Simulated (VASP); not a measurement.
Write the native input for VASP 6.6.1 that does the following.

```yaml
Task: single point
Functional: PBE
Potentials_or_basis: VASP PAW PBE potentials, release 64 (Co, O)
Cutoff: 600 eV
k_mesh: 9 × 9 × 9
Occupations: fermi-dirac, width 0.1 eV
Spin: collinear spin, antiferromagnetic start
Starting_moments: "[3.0, -3.0, 0.0, 0.0] μB"
Hubbard_terms: Co d U = 6.0 eV
Dipole_correction: no
Further_INCAR_settings: ALGO = Normal; EDIFF = 1e-06; NBANDS = 27
```

The structure of CoO lies in POSCAR:

```
CoO
1.0
    4.3239000000      2.2258500000      2.2258500000
    2.2258500000      4.3239000000      2.2258500000
    2.2258500000      2.2258500000      4.3239000000
Co O
2 2
Direct
    0.0000000000      0.0000000000      0.0000000000
    0.5000000000      0.5000000000      0.5000000000
    0.2500000000      0.2500000000      0.2500000000
    0.7500000000      0.7500000000      0.7500000000
```

One way to write it, as run:

INCAR

```
SYSTEM = CoO
PREC = Accurate ; ENCUT = 600
EDIFF = 1E-6 ; ISMEAR = -1
SIGMA = 0.1 ; LREAL = .FALSE.
LASPH = .TRUE. ; NELM = 200
ALGO = Normal ; ISIF = 2
LWAVE = .FALSE. ; LCHARG = .TRUE.
ISPIN = 2 ; MAGMOM = 3 -3 0 0
LORBIT = 11 ; LMAXMIX = 4
LDAU = .TRUE. ; LDAUTYPE = 2
LDAUL = 2 -1 ; LDAUU = 6 0
LDAUJ = 0 0 ; LDAUPRINT = 1
GGA = PE ; LELF = .TRUE.
LVHAR = .TRUE. ; NBANDS = 27
GGA_COMPAT = .FALSE.
```

KPOINTS

```
regular mesh
0
G
  9 9 9
  0 0 0
```

Potentials or basis: VASP PAW PBE potentials, release 64 (Co, O).

The run is started by

```bash
$ cat potpaw_PBE.64/Co/POTCAR potpaw_PBE.64/O/POTCAR > POTCAR
$ mpirun -np 1 vasp_std > vasp.out
```

It gave:

```
Pressure                                              : 2.8 GPa
Band gap on the k mesh                                : 2.84 eV
Net moment                                            : 0.00 μB per cell
Site moments                                          : Co +2.78, -2.78; O +0.00 μB
Valence electrons inside the program's atomic spheres : Co 7.83; O 5.02
```

Wall time 35 min on 1 thread of Oxide Virtual Turin-like Processor (shared host), peak memory 0.46 GiB.
